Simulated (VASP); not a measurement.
# Hf3N2 (P1) in VASP: single point with PBEsol

Aim: the single point of Hf3N2 with PBEsol.

All numbers are computed with VASP 6.6.1; they aren't measurements. Logs are shortened: lines on timing, memory, paths and dates and some standing lists are left out, and cuts for length are marked.

**1. The cell of the first run**

The typed cell holds 5 atoms: a = 7.952 Å, b = 7.980 Å, c = 7.866 Å, α = 22.97°, β = 23.00°, γ = 23.16°.

**2. Single point, PBEsol**

Contents of INCAR:

```
SYSTEM = Hf3N2
ALGO = Normal
EDIFF = 1E-6
ENCUT = 520
GGA = PS
ISIF = 2
ISMEAR = 0
LASPH = .TRUE.
LCHARG = .TRUE.
LELF = .TRUE.
LREAL = .FALSE.
LVHAR = .TRUE.
LWAVE = .FALSE.
NBANDS = 28
NELM = 100
PREC = Accurate
SIGMA = 0.1
```

Contents of KPOINTS:

```
k-points
0
G
  10 10 10
  0 0 0
```

Contents of POSCAR:

```
Hf3N2
1.0
    1.5639072278      1.0424460047      7.7266702162
   -1.6339646560      1.0440600805      7.7409272669
   -0.0336308835     -1.6774606579      7.6850905433
Hf N
3 2
Direct
    0.7729373827      0.7830775961      0.7862210645
    0.1770648506      0.1913964329      0.2850505330
   -0.0294657946      0.0269640226      0.0055879307
    0.6158401637      0.6075447294      0.6033448033
    0.3622322074      0.4019100046      0.4116629022
```

Potentials or basis: VASP PAW PBE potentials, release 64 (Hf_pv, N).

Run with:

```console
$ cat potpaw_PBE.64/Hf_pv/POTCAR potpaw_PBE.64/N/POTCAR > POTCAR
$ mpirun -np 1 vasp_std > vasp.out
```

OUTCAR:

```text
SYSTEM = Hf3N2
   EDIFF = 1E-6
   ENCUT = 520
   GGA = PS
   ISIF = 2
   ISMEAR = 0
   LASPH = .TRUE.
   LREAL = .FALSE.
   NELM = 100
   PREC = Accurate

 ion  position               nearest neighbor table
   1  0.773  0.783  0.786-   5 2.18   5 2.24   5 2.29   2 2.96   2 3.04   2 3.06   3 3.13   3 3.20
                             3 3.25
   2  0.177  0.191  0.285-   4 2.17   4 2.20   4 2.46   1 2.96   1 3.04   1 3.06   3 3.11   3 3.30
                             3 3.39
   3  0.971  0.027  0.006-   4 2.20   5 2.26   5 2.26   5 2.28   4 2.29   4 2.36   2 3.11   1 3.13
                             1 3.20   1 3.25   2 3.30   2 3.39
   4  0.616  0.608  0.603-   2 2.17   3 2.20   2 2.20   3 2.29   3 2.36   2 2.46
   5  0.362  0.402  0.412-   1 2.18   1 2.24   3 2.26   3 2.26   3 2.28   1 2.29

  LATTYP: Found a triclinic cell.
 ALAT       =     3.1546393042
 B/A-ratio  =     1.0137146481
 C/A-ratio  =     2.4935040544
 COS(alpha) =     0.0085233945
 COS(beta)  =     0.1731519963
 COS(gamma) =     0.5059100862

  Lattice vectors:

 A1 = (   1.5975381113,   2.7199066626,   0.0415796729)
 A2 = (   3.1978718838,  -0.0016140758,  -0.0142570507)
 A3 = (   0.0336308835,   1.6774606579,  -7.6850905433)

Analysis of symmetry for initial positions (statically):
=====================================================================
 Subroutine PRICEL returns:
 Original cell was already a primitive cell.

 Routine SETGRP: Setting up the symmetry group for a
 triclinic supercell.

 Subroutine GETGRP returns: Found  1 space group operations
 (whereof  1 operations were pure point group operations)
 out of a pool of  2 trial point group operations.

The static configuration has the point symmetry C_1 .

Analysis of symmetry for dynamics (positions and initial velocities):
=====================================================================
 Subroutine PRICEL returns:
 Original cell was already a primitive cell.

 Routine SETGRP: Setting up the symmetry group for a
 triclinic supercell.

 Subroutine GETGRP returns: Found  1 space group operations
 (whereof  1 operations were pure point group operations)
 out of a pool of  2 trial point group operations.

The dynamic configuration has the point symmetry C_1 .

[... 94 lines left out ...]
 SYSTEM =  Hf3N2
   PREC   = accura    normal or accurate (medium, high low for compatibility)
   ISTART =      0    job   : 0-new  1-cont  2-samecut
   ICHARG =      2    charge: 1-file 2-atom 10-const
   ISPIN  =      1    spin polarized calculation?
   LNONCOLLINEAR =      F non collinear calculations
   LSORBIT =      F    spin-orbit coupling
   LASPH  =      T    aspherical Exc in radial PAW
   ENCUT  =  520.0 eV  38.22 Ry    6.18 a.u.  14.79 14.84 14.63*2*pi/ulx,y,z
   NELM   =    100;   NELMIN=  2; NELMDL= -5     # of ELM steps
   EDIFF  = 0.1E-05   stopping-criterion for ELM
   LREAL  =      F    real-space projection
   EDIFFG = 0.1E-04   stopping-criterion for IOM
   NSW    =      0    number of steps for IOM
   IBRION =     -1    ionic relax: 0-MD 1-quasi-New 2-CG
   NFREE  =      0    steps in history (QN), initial steepest desc. (CG)
   ISIF   =      2    stress and relaxation
   ISYM   =      2    0-nonsym 1-usesym 2-fastsym
   POTIM  = 0.5000    time-step for ionic-motion
   TEBEG  =    0.0;   TEEND  =   0.0 temperature during run
   PSTRESS=    0.0 pullay stress
   NELECT =      40.0000    total number of electrons
   NUPDOWN=      -1.0000    fix difference up-down
   EMIN   =  10.00;   EMAX   =-10.00  energy-range for DOS
   EFERMI =   0.00;   METHOD = LEGACY
   ISMEAR =     0;   SIGMA  =   0.10  broadening in eV -4-tet -1-fermi 0-gaus
   EFERMI_NEDOS =   21; number of points for ismear=-14 and -15
   IALGO  =     38    algorithm
   IMIX   =      4    mixing-type and parameters
     AMIX     =   0.40;   BMIX     =  1.00
     AMIX_MAG =   1.60;   BMIX_MAG =  1.00
  volume/ion in A,a.u.               =      13.42        90.60
  Fermi-wavevector in a.u.,A,eV,Ry     =   1.377639  2.603361 25.822361  1.897890
  Thomas-Fermi vector in A             =   2.502774
   LORBIT       =      0    0 simple, 1 ext, 2 COOP (PROOUT), +10 PAW based schemes
   GGA     = PS    functional components
   LHFCALC =     F    Hartree Fock is set to
   AEXX    =    0.0000 exact exchange contribution
   IVDW    =     0    specifies the selected vdW correction
   LEPSILON=     F    determine dielectric tensor
   LRPA    =     F    only Hartree local field effects (RPA)
 non-spin polarized calculation
 Gauss-broadening in eV      SIGMA  =   0.10
  energy-cutoff  :      520.00
  volume of cell :       67.12
 maximum number of plane-waves:      1834
   NGX = 29   NGY = 29   NGZ = 29

 number of electron      40.0000000 magnetization

 Free energy of the ion-electron system (eV)
  ---------------------------------------------------
  ext. energy  EPLUGINS =         0.00000000
  ---------------------------------------------------
  free energy    TOTEN  =       -56.49224467 eV

  energy without entropy =      -56.48326951  energy(sigma->0) =      -56.48775709

 E-fermi :   6.7331     XC(G=0): -12.5192

 val. band max:        6.7313618864   @ k =  -0.4000   0.1000   0.0000
 cond. band min:       6.7376783337   @ k =   0.5000   0.0000   0.1000
 fundamental gap:      0.0063164472
 Fermi energy:         6.7330558407

 k-point     1 :       0.0000    0.0000    0.0000
  band No.  band energies     occupation
      1     -24.7182      2.00000
      2     -24.2131      2.00000
      3     -24.1902      2.00000
      4     -23.8759      2.00000
      5     -23.2047      2.00000
      6     -23.1869      2.00000
[... 733 lines left out ...]
     27      11.6010      0.00000
     28      12.6101      0.00000

 [... further k-points ...]
[... 5 lines left out ...]
  --------------------------------------------------------------------------------------
  -------------------------------------------------------------------------------------
  Total       -0.5500409      2.4790942      0.4983395     -0.0583227     -2.0181220      0.5059295
  in kB      -13.1288779     59.1732843     11.8948225     -1.3920995    -48.1703794     12.0759876
  external PRESSURE =      19.3130763 kB  Pullay stress =       0.0000000 kB

 VOLUME and BASIS-vectors are now :
 -----------------------------------------------------------------------------
  energy-cutoff  :      520.00
  volume of cell :       67.12
      direct lattice vectors                 reciprocal lattice vectors
     1.563907228  1.042446005  7.726670216     0.312984807  0.183195715  0.041356645
    -1.633964656  1.044060080  7.740927267    -0.312443720  0.182924445  0.038560483
    -0.033630884 -1.677460658  7.685090543     0.000035617 -0.368440383  0.049701035

 POSITION                                       TOTAL-FORCE (eV/Angst)
 -----------------------------------------------------------------------------------
     -0.09716      0.30447     18.07616        -0.207675     -0.552558     -0.720831
     -0.04541     -0.09375      5.04035         0.186460      1.083858      1.058081
      1.47358      1.03051      7.75067         0.603220     -0.092116     -0.134763
     -0.04988      0.26421     14.09811        -0.798992     -0.788468      0.663480
     -0.10405      0.10668      9.07367         0.216987      0.349284     -0.865968
 -----------------------------------------------------------------------------------
    total drift:                               -0.000037     -0.000007     -0.000099

  FREE ENERGIE OF THE ION-ELECTRON SYSTEM (eV)
  ---------------------------------------------------
  free  energy   TOTEN  =       -56.4922446718 eV

  energy  without entropy=      -56.4832695071  energy(sigma->0) =      -56.48775709
```

Run time: 45 min. Hardware: 1 thread of AMD EPYC 9R45 (Zen 5), shared host; peak memory 1 GiB.

Results:

- Free energy: -56.4922 eV
- Pressure: 1.9 GPa
- Largest force: 1.526 eV/Å
- Band gap on the k mesh: zero (bands 20 and 21 overlap by 0.77 eV)

Forces in eV/Å, atoms in the order of the input:
```
Hf  -0.208 -0.553 -0.721
Hf   0.186  1.084  1.058
Hf   0.603 -0.092 -0.135
N   -0.799 -0.788  0.663
N    0.217  0.349 -0.866
```

Stress tensor (GPa, compression positive):
```
-1.31 -0.14  1.21
-0.14  5.92 -4.82
 1.21 -4.82  1.19
```

Levels at points of the mesh, in eV from the Fermi level:
```
           k point  band 17  band 18  band 19  band 20  band 21  band 22  band 23  band 24
(0.00, 0.00, 0.00)    -3.41    -3.00     0.17     0.21     0.73     1.19     1.43     1.84
(0.50, 0.00, 0.00)    -3.73    -2.44    -1.20    -0.62    -0.24     2.66     3.06     4.28
(0.00, 0.50, 0.00)    -3.79    -2.50    -1.13    -0.58    -0.27     2.82     2.91     4.26
(0.50, 0.50, 0.00)    -4.31    -2.96    -0.88    -0.22     1.18     1.89     3.34     4.45
(0.00, 0.00, 0.50)    -4.14    -2.38    -0.86    -0.41    -0.11     2.75     3.65     4.45
(0.50, 0.00, 0.50)    -3.94    -2.98    -0.92    -0.24     0.52     1.30     3.31     4.20
(0.00, 0.50, 0.50)    -3.86    -3.04    -0.92    -0.23     0.57     1.42     3.18     4.13
(0.50, 0.50, 0.50)    -3.45    -1.66    -1.23     0.34     0.55     1.41     1.85     2.51
```

Caveat: the stress differs along the axes, from -1 to 6 GPa; the PAW data sets were made with another functional, which shifts forces and pressure a little; spin-orbit coupling is left out, which moves the levels of the heavy elements.
